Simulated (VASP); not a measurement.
**Cs2AgBiBr6: single point with PBE**

Cs2AgBiBr6:

```
CELL_PARAMETERS angstrom
0.00000 5.61610 5.61610
5.61610 0.00000 5.61610
5.61610 5.61610 0.00000
ATOMIC_POSITIONS crystal
Cs 0.25000 0.25000 0.25000
Cs 0.75000 0.75000 0.75000
Ag 0.50000 0.50000 0.50000
Bi 0.00000 0.00000 0.00000
Br 0.25055 0.74945 0.25055
Br 0.25055 0.74945 0.74945
Br 0.74945 0.25055 0.74945
Br 0.74945 0.25055 0.25055
Br 0.25055 0.25055 0.74945
Br 0.74945 0.74945 0.25055
```

| Property | Result |
| --- | --- |
| Program | VASP 6.6.1 |
| Task | single point |
| Functional | PBE |
| Potentials or basis | VASP PAW PBE potentials, release 64 (Cs_sv, Ag, Bi_d, Br) |
| Cutoff | 520 eV |
| k mesh | 6 × 6 × 6 |
| Occupations | gaussian, width 0.01 eV |
| Spin | no spin polarisation |
| Dipole correction | no |
| Further INCAR settings | ALGO = Normal; EDIFF = 1e-06; NBANDS = 54 |

| Property | Result |
| --- | --- |
| Pressure | 1.9 GPa |
| Largest force | 0.296 eV/Å |
| Band gap on the k mesh | 1.27 eV (least direct gap 2.40 eV) |

Forces on the atoms (eV/Å):
```
Cs   0.000  0.000  0.000
Cs   0.000  0.000  0.000
Ag   0.000  0.000  0.000
Bi   0.000  0.000  0.000
Br   0.000  0.296  0.000
Br  -0.296  0.000  0.000
Br   0.000 -0.296  0.000
Br   0.296  0.000  0.000
Br   0.000  0.000  0.296
Br   0.000  0.000 -0.296
```

Levels at points of the mesh, in eV from the valence-band top:
| k point | band 40 | band 41 | band 42 | band 43 | band 44 | band 45 | band 46 | band 47 |
| --- | --- | --- | --- | --- | --- | --- | --- | --- |
| (0.00, 0.00, 0.00) | -1.24 | -1.24 | -0.70 | -0.70 | 2.32 | 2.32 | 2.32 | 3.61 |
| (0.50, 0.00, 0.00) | -1.54 | -1.39 | -1.28 | -1.28 | 1.27 | 3.72 | 3.72 | 4.92 |
| (0.50, 0.50, 0.00) | -1.58 | -1.26 | -0.70 | 0.00 | 2.83 | 2.83 | 3.20 | 4.35 |

It took 7.5 min on 1 thread of Intel Xeon 8481C, on a shared host, peak memory 0.7 GiB.

Caveat: spin-orbit coupling is left out, which moves the levels of the heavy elements. Expect the measured gap to be larger: semilocal functionals such as PBE lack the derivative discontinuity.
